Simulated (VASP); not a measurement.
# MgO (Fm-3m) in VASP: notebook

Aim: see how the results for MgO move with the level of theory and the settings. Levels: PBE, HSE06. Tasks: single point.

Program: VASP 6.6.1. These are calculated values, not measurements. Logs are shortened: lines on timing, memory, paths and dates and some standing lists are left out, and cuts for length are marked.

## Step 1: The cell of the first run

The structure is cubic, space group Fm-3m (No. 225). The conventional cell has a = 4.204 Å, b = 4.204 Å, c = 4.204 Å, α = 90.00°, β = 90.00°, γ = 90.00°. Within 2.8 Å of Mg (site symmetry m-3m) lie 6 O at 2.10 Å. Within 2.8 Å of O (site symmetry m-3m) lie 6 Mg at 2.10 Å.

## Step 2: Single point, PBE

Contents of INCAR:

```
PREC = Accurate
ENCUT = 600
EDIFF = 1E-6
ISMEAR = 0
SIGMA = 0.01
LREAL = False
LASPH = True
NELM = 120
ALGO = Normal
ISIF = 2
LWAVE = False
LCHARG = False
GGA = PE
NBANDS = 11
GGA_COMPAT = False
```

Contents of KPOINTS:

```
Automatic mesh
0
Gamma
  20 20 20
```

Contents of POSCAR:

```
MgO
1.0
    0.0000000000      2.1021674155      2.1021674155
    2.1021674155      0.0000000000      2.1021674155
    2.1021674155      2.1021674155      0.0000000000
Mg O
1 1
Direct
    0.0000000000      0.0000000000      0.0000000000
    0.5000000000      0.5000000000      0.5000000000
```

Potentials or basis: VASP PAW PBE potentials, release 64 (Mg, O).

Started as:

```bash
cat potpaw_PBE.64/Mg/POTCAR potpaw_PBE.64/O/POTCAR > POTCAR
mpirun -np 1 vasp_std > vasp.out
```

OUTCAR:

```text
PREC = Accurate
   ENCUT = 600
   EDIFF = 1E-6
   ISMEAR = 0
   LREAL = False
   LASPH = True
   NELM = 120
   ISIF = 2
   GGA = PE

 ion  position               nearest neighbor table
   1  0.000  0.000  0.000-   2 2.10   2 2.10   2 2.10   2 2.10   2 2.10   2 2.10
   2  0.500  0.500  0.500-   1 2.10   1 2.10   1 2.10   1 2.10   1 2.10   1 2.10

  LATTYP: Found a face centered cubic cell.
 ALAT       =     4.2043348310

  Lattice vectors:

 A1 = (   0.0000000000,   2.1021674155,   2.1021674155)
 A2 = (   2.1021674155,   0.0000000000,   2.1021674155)
 A3 = (   2.1021674155,   2.1021674155,   0.0000000000)

Analysis of symmetry for initial positions (statically):
=====================================================================
 Subroutine PRICEL returns:
 Original cell was already a primitive cell.

 Routine SETGRP: Setting up the symmetry group for a
 face centered cubic supercell.

 Subroutine GETGRP returns: Found 48 space group operations
 (whereof 48 operations were pure point group operations)
 out of a pool of 48 trial point group operations.

The static configuration has the point symmetry O_h .

Analysis of symmetry for dynamics (positions and initial velocities):
=====================================================================
 Subroutine PRICEL returns:
 Original cell was already a primitive cell.

 Routine SETGRP: Setting up the symmetry group for a
 face centered cubic supercell.

 Subroutine GETGRP returns: Found 48 space group operations
 (whereof 48 operations were pure point group operations)
 out of a pool of 48 trial point group operations.

The dynamic configuration has the point symmetry O_h .

 Subroutine INISYM returns: Found 48 space group operations
 (whereof 48 operations are pure point group operations),
 and found     1 'primitive' translations

----------------------------------------------------------------------------------------

                                     Primitive cell

  volume of cell :      18.5794

  direct lattice vectors                    reciprocal lattice vectors
     0.000000000  2.102167415  2.102167415    -0.237849753  0.237849753  0.237849753
     2.102167415  0.000000000  2.102167415     0.237849753 -0.237849753  0.237849753
     2.102167415  2.102167415  0.000000000     0.237849753  0.237849753 -0.237849753

  length of vectors
     2.972913669  2.972913669  2.972913669     0.411967856  0.411967856  0.411967856

  position of ions in fractional coordinates (direct lattice)
     0.000000000  0.000000000  0.000000000
     0.500000000  0.500000000  0.500000000

  ion indices of the primitive-cell ions
   primitive index   ion index
                 1           1
                 2           2

----------------------------------------------------------------------------------------

 KPOINTS: Automatic mesh

Automatic generation of k-mesh.
 Grid dimensions read from file:
 generate k-points for:   20   20   20

 Generating k-lattice:

  Cartesian coordinates                     Fractional coordinates (reciprocal lattice)
    -0.011892488  0.011892488  0.011892488     0.050000000  0.000000000  0.000000000
     0.011892488 -0.011892488  0.011892488     0.000000000  0.050000000  0.000000000
     0.011892488  0.011892488 -0.011892488     0.000000000  0.000000000  0.050000000

  Length of vectors
     0.020598393  0.020598393  0.020598393

  Shift w.r.t. Gamma in fractional coordinates (k-lattice)
     0.000000000  0.000000000  0.000000000

 Subroutine IBZKPT returns following result:
 ===========================================

 Found    256 irreducible k-points:

 Following reciprocal coordinates:
            Coordinates               Weight
  0.000000  0.000000  0.000000      1.000000
  0.050000  0.000000  0.000000      8.000000
  0.100000  0.000000  0.000000      8.000000
  0.150000  0.000000  0.000000      8.000000
  0.200000  0.000000  0.000000      8.000000
  0.250000  0.000000  0.000000      8.000000
[... 16 lines left out ...]
 -0.400000  0.050000  0.000000     24.000000
 -0.350000  0.050000  0.000000     24.000000
 [... further k-points ...]
   k-points           NKPTS =    256   k-points in BZ     NKDIM =    256   number of bands    NBANDS=     11
   number of dos      NEDOS =    301   number of ions     NIONS =      2
   total plane-waves  NPLWV =  13824
   dimension x,y,z NGX =    24 NGY =   24 NGZ =   24
   dimension x,y,z NGXF=    48 NGYF=   48 NGZF=   48
   ions per type =               1   1
   NGX,Y,Z   is equivalent  to a cutoff of  13.42, 13.42, 13.42 a.u.
   NGXF,Y,Z  is equivalent  to a cutoff of  26.84, 26.84, 26.84 a.u.
 SYSTEM =  unknown system
   PREC   = accura    normal or accurate (medium, high low for compatibility)
   ISTART =      0    job   : 0-new  1-cont  2-samecut
   ICHARG =      2    charge: 1-file 2-atom 10-const
   ISPIN  =      1    spin polarized calculation?
   LNONCOLLINEAR =      F non collinear calculations
   LSORBIT =      F    spin-orbit coupling
   LASPH  =      T    aspherical Exc in radial PAW
   ENCUT  =  600.0 eV  44.10 Ry    6.64 a.u.   5.94  5.94  5.94*2*pi/ulx,y,z
   NELM   =    120;   NELMIN=  2; NELMDL= -5     # of ELM steps
   EDIFF  = 0.1E-05   stopping-criterion for ELM
   LREAL  =      F    real-space projection
   EDIFFG = 0.1E-04   stopping-criterion for IOM
   NSW    =      0    number of steps for IOM
   IBRION =     -1    ionic relax: 0-MD 1-quasi-New 2-CG
   NFREE  =      0    steps in history (QN), initial steepest desc. (CG)
   ISIF   =      2    stress and relaxation
   ISYM   =      2    0-nonsym 1-usesym 2-fastsym
   POTIM  = 0.5000    time-step for ionic-motion
   TEBEG  =    0.0;   TEEND  =   0.0 temperature during run
   PSTRESS=    0.0 pullay stress
   NELECT =       8.0000    total number of electrons
   NUPDOWN=      -1.0000    fix difference up-down
   EMIN   =  10.00;   EMAX   =-10.00  energy-range for DOS
   EFERMI =   0.00;   METHOD = LEGACY
   ISMEAR =     0;   SIGMA  =   0.01  broadening in eV -4-tet -1-fermi 0-gaus
   EFERMI_NEDOS =   21; number of points for ismear=-14 and -15
   IALGO  =     38    algorithm
   IMIX   =      4    mixing-type and parameters
     AMIX     =   0.40;   BMIX     =  1.00
     AMIX_MAG =   1.60;   BMIX_MAG =  1.00
  volume/ion in A,a.u.               =       9.29        62.69
  Fermi-wavevector in a.u.,A,eV,Ry     =   1.236216  2.336109 20.792816  1.528229
  Thomas-Fermi vector in A             =   2.370833
   LORBIT       =      0    0 simple, 1 ext, 2 COOP (PROOUT), +10 PAW based schemes
   GGA     = PE    functional components
   LHFCALC =     F    Hartree Fock is set to
   AEXX    =    0.0000 exact exchange contribution
   IVDW    =     0    specifies the selected vdW correction
   LEPSILON=     F    determine dielectric tensor
   LRPA    =     F    only Hartree local field effects (RPA)
 non-spin polarized calculation
 Gauss-broadening in eV      SIGMA  =   0.01
  energy-cutoff  :      600.00
  volume of cell :       18.58
 maximum number of plane-waves:       636
   NGX = 11   NGY = 11   NGZ = 11

 number of electron       8.0000004 magnetization

 Free energy of the ion-electron system (eV)
  ---------------------------------------------------
  ext. energy  EPLUGINS =         0.00000000
  ---------------------------------------------------
  free energy    TOTEN  =       -11.90601115 eV

  energy without entropy =      -11.90601115  energy(sigma->0) =      -11.90601115

 E-fermi :   3.4056     XC(G=0): -11.1044

 val. band max:        3.2264199662   @ k =   0.0000   0.0000   0.0000
 cond. band min:       8.0079969970   @ k =   0.0000   0.0000   0.0000
 fundamental gap:      4.7815770309
 Fermi energy:         3.4055966185

 k-point     1 :       0.0000    0.0000    0.0000
  band No.  band energies     occupation
      1     -14.0644      2.00000
      2       3.2264      2.00000
      3       3.2264      2.00000
      4       3.2264      2.00000
      5       8.0080      0.00000
      6      19.0600      0.00000
      7      19.0600      0.00000
      8      19.0600      0.00000
      9      22.9900      0.00000
     10      24.7719      0.00000
     11      24.7719      0.00000

 k-point     2 :       0.0500    0.0000    0.0000
  band No.  band energies     occupation
      1     -14.0373      2.00000
      2       3.0454      2.00000
      3       3.2088      2.00000
      4       3.2088      2.00000
      5       8.1837      0.00000
      6      18.6432      0.00000
      7      19.1237      0.00000
      8      19.1237      0.00000
      9      23.5347      0.00000
     10      24.5336      0.00000
     11      24.5336      0.00000

 k-point     3 :       0.1000    0.0000    0.0000
  band No.  band energies     occupation
      1     -13.9578      2.00000
      2       2.5737      2.00000
      3       3.1581      2.00000
      4       3.1581      2.00000
      5       8.6359      0.00000
      6      17.8086      0.00000
      7      19.3021      0.00000
      8      19.3021      0.00000
      9      24.0518      0.00000
     10      24.0518      0.00000
     11      24.6575      0.00000

 k-point     4 :       0.1500    0.0000    0.0000
  band No.  band energies     occupation
      1     -13.8307      2.00000
      2       1.9415      2.00000
      3       3.0808      2.00000
      4       3.0808      2.00000
      5       9.2247      0.00000
      6      16.9753      0.00000
      7      19.5519      0.00000
      8      19.5519      0.00000
      9      23.6078      0.00000
     10      23.6078      0.00000
     11      25.5001      0.00000

 k-point     5 :       0.2000    0.0000    0.0000
  band No.  band energies     occupation
      1     -13.6645      2.00000
      2       1.2477      2.00000
      3       2.9856      2.00000
      4       2.9856      2.00000
      5       9.8316      0.00000
      6      16.2974      0.00000
      7      19.7930      0.00000
      8      19.7930      0.00000
      9      23.3620      0.00000
     10      23.3620      0.00000
     11      25.5816      0.00000
[... 211 lines left out ...]
 k-point    21 :       0.5000    0.0500    0.0000
  band No.  band energies     occupation
      1     -12.7617      2.00000
      2      -1.3686      2.00000
      3       2.4771      2.00000
      4       2.5485      2.00000
      5      11.2827      0.00000
      6      15.8645      0.00000
      7      19.2737      0.00000
      8      19.6635      0.00000
      9      24.6023      0.00000
     10      25.4876      0.00000
     11      25.8765      0.00000

 k-point    22 :      -0.4500    0.0500    0.0000
  band No.  band energies     occupation
      1     -12.7743      2.00000
      2      -1.3382      2.00000
      3       2.4676      2.00000
      4       2.5674      2.00000
      5      11.2807      0.00000
      6      15.8475      0.00000
      7      19.2843      0.00000
      8      19.6748      0.00000
      9      24.6271      0.00000
     10      25.5707      0.00000
     11      25.6376      0.00000

 k-point    23 :      -0.4000    0.0500    0.0000
  band No.  band energies     occupation
      1     -12.8590      2.00000
      2      -1.1309      2.00000
      3       2.4902      2.00000
      4       2.6147      2.00000
      5      11.2544      0.00000
      6      15.7366      0.00000
      7      19.3582      0.00000
      8      19.7468      0.00000
      9      24.7387      0.00000
     10      24.9365      0.00000
     11      25.4485      0.00000

 k-point    24 :      -0.3500    0.0500    0.0000
  band No.  band energies     occupation
      1     -13.0031      2.00000
      2      -0.7639      2.00000
      3       2.5430      2.00000
      4       2.6866      2.00000
      5      11.1698      0.00000
      6      15.5998      0.00000
      7      19.4792      0.00000
      8      19.8691      0.00000
      9      24.1585      0.00000
     10      24.8750      0.00000
     11      25.0847      0.00000

 [... further k-points ...]

------------------------ aborting loop because EDIFF is reached ----------------------------------------

  FORCE on cell =-STRESS in cart. coord.  units (eV):
  Direction    XX          YY          ZZ          XY          YZ          ZX
  --------------------------------------------------------------------------------------
  -------------------------------------------------------------------------------------
  Total        0.5371449      0.5371449      0.5371449     -0.0000000      0.0000000      0.0000000
  in kB       46.3201665     46.3201665     46.3201665     -0.0000000      0.0000000      0.0000000
  external PRESSURE =      46.3201665 kB  Pullay stress =       0.0000000 kB

 VOLUME and BASIS-vectors are now :
 -----------------------------------------------------------------------------
  energy-cutoff  :      600.00
  volume of cell :       18.58
      direct lattice vectors                 reciprocal lattice vectors
     0.000000000  2.102167415  2.102167415    -0.237849753  0.237849753  0.237849753
     2.102167415  0.000000000  2.102167415     0.237849753 -0.237849753  0.237849753
     2.102167415  2.102167415  0.000000000     0.237849753  0.237849753 -0.237849753

 POSITION                                       TOTAL-FORCE (eV/Angst)
 -----------------------------------------------------------------------------------
      0.00000      0.00000      0.00000        -0.000000     -0.000000      0.000000
      2.10217      2.10217      2.10217         0.000000      0.000000     -0.000000
 -----------------------------------------------------------------------------------
    total drift:                               -0.000000     -0.000000      0.000000

  FREE ENERGIE OF THE ION-ELECTRON SYSTEM (eV)
  ---------------------------------------------------
  free  energy   TOTEN  =       -11.9060111532 eV

  energy  without entropy=      -11.9060111532  energy(sigma->0) =      -11.90601115
```

Run time: 28 s. Hardware: 1 thread of Intel Xeon 8481C, shared host; peak memory 0.2 GiB.

What came out:

* Free energy: -11.9060 eV
* Pressure: 4.6 GPa
* Band gap on the k mesh: 4.78 eV

Levels at points of the mesh, in eV from the valence-band top:
```
           k point  band 2  band 3  band 4  band 5  band 6  band 7
(0.00, 0.00, 0.00)    0.00    0.00    0.00    4.78   15.83   15.83
(0.50, 0.00, 0.00)   -4.64   -0.66   -0.66    7.93   12.67   16.37
(0.50, 0.50, 0.00)   -4.11   -1.36   -1.36    9.13   10.03   13.16
```

Caveat: the cell stands under pressure. A k mesh can miss the band edges.

## Step 3: Single point, HSE06

POSCAR is that of step 2.

Contents of INCAR.step1:

```
  ALGO = Normal
  EDIFF = 1E-5
  ENCUT = 520
  GGA = PE
  GGA_COMPAT = False
  ISIF = 2
  ISMEAR = 0
  LASPH = True
  LCHARG = False
  LREAL = False
  LWAVE = True
  NBANDS = 11
  NELM = 120
  PREC = Accurate
  SIGMA = 0.01
```

Contents of INCAR.step2:

```
  ALGO = Normal
  EDIFF = 1E-6
  ENCUT = 520
  GGA = PE
  GGA_COMPAT = False
  HFSCREEN = 0.2079
  ISIF = 2
  ISMEAR = 0
  ISTART = 1
  LASPH = True
  LCHARG = False
  LHFCALC = True
  LREAL = False
  LWAVE = False
  NBANDS = 11
  NELM = 120
  PREC = Accurate
  PRECFOCK = Normal
  SIGMA = 0.01
```

Contents of KPOINTS:

```
k-points
0
Gamma
  6 6 6
```

Potentials or basis: VASP PAW PBE potentials, release 64 (Mg, O).

Started as:

```bash
cat potpaw_PBE.64/Mg/POTCAR potpaw_PBE.64/O/POTCAR > POTCAR
cp INCAR.step1 INCAR
mpirun -np 1 vasp_std > vasp.out
cp INCAR.step2 INCAR
mpirun -np 1 vasp_std > vasp.out
```

It used 550 s of CPU time on 1 thread of Intel Xeon 8481C, on a shared host.

The run converged. Its results:

```
Free energy            : -14.2100 eV
Pressure               : -0.6 GPa
Band gap on the k mesh : 6.50 eV
```

Levels at points of the mesh, in eV from the valence-band top:
```
           k point  band 2  band 3  band 4  band 5  band 6  band 7
(0.00, 0.00, 0.00)    0.00    0.00    0.00    6.50   17.78   17.78
(0.50, 0.00, 0.00)   -4.95   -0.72   -0.72    9.71   14.93   18.38
(0.50, 0.50, 0.00)   -4.41   -1.48   -1.48   10.86   11.91   15.42
```

Caveat: the k points lie up to 0.43 Å⁻¹ apart; the PAW data sets were made with another functional, which shifts forces and pressure a little.
